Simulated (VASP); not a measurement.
Input of a VASP 6.6.1 run:

Contents of INCAR:

```
SYSTEM = GaAs
PREC     = Accurate       ! precision mode
ENCUT    = 500            ! plane-wave cutoff, eV
EDIFF    = 1E-6           ! SCF threshold, eV
ISMEAR   = 0              ! smearing method
SIGMA    = 0.01           ! smearing width, eV
LREAL    = .False.        ! projectors in reciprocal space
LASPH    = .True.         ! aspherical terms in the spheres
NELM     = 120            ! most SCF steps
ALGO     = Normal         ! electronic algorithm
ISIF     = 2              ! what is computed and relaxed
LWAVE    = .False.        ! write WAVECAR
LCHARG   = .False.        ! write CHGCAR
GGA      = PE             ! functional
NBANDS   = 16             ! bands
GGA_COMPAT= .False.
```

The input KPOINTS:

```
Automatic mesh
0
Gamma
  8 8 8
  0 0 0
```

POSCAR

```
GaAs
1.0
    0.0000000000      2.8330850947      2.8330850947
    2.8330850947      0.0000000000      2.8330850947
    2.8330850947      2.8330850947      0.0000000000
Ga As
1 1
Direct
    0.0000000000      0.0000000000      0.0000000000
    0.2500000000      0.2500000000      0.2500000000
```

Potentials or basis: VASP PAW PBE potentials, release 64 (Ga_d, As).

The run is started by

```bash
$ cat potpaw_PBE.64/Ga_d/POTCAR potpaw_PBE.64/As/POTCAR > POTCAR
$ mpirun -np 1 vasp_std > vasp.out
```

**Question.** Predict the pressure.

**Answer.** 2.9 GPa.

**Question.** Estimate the band gap on the k mesh.

**Answer.** 0.47 eV, direct.

A hybrid or GW would open this gap; PBE tends to underestimate it.

Timing: the PBE single point behind this (2 atoms in its input) took 20 s of wall time on one MPI rank of Intel Xeon 6975P-C. The host was shared with other jobs, which can slow a run.
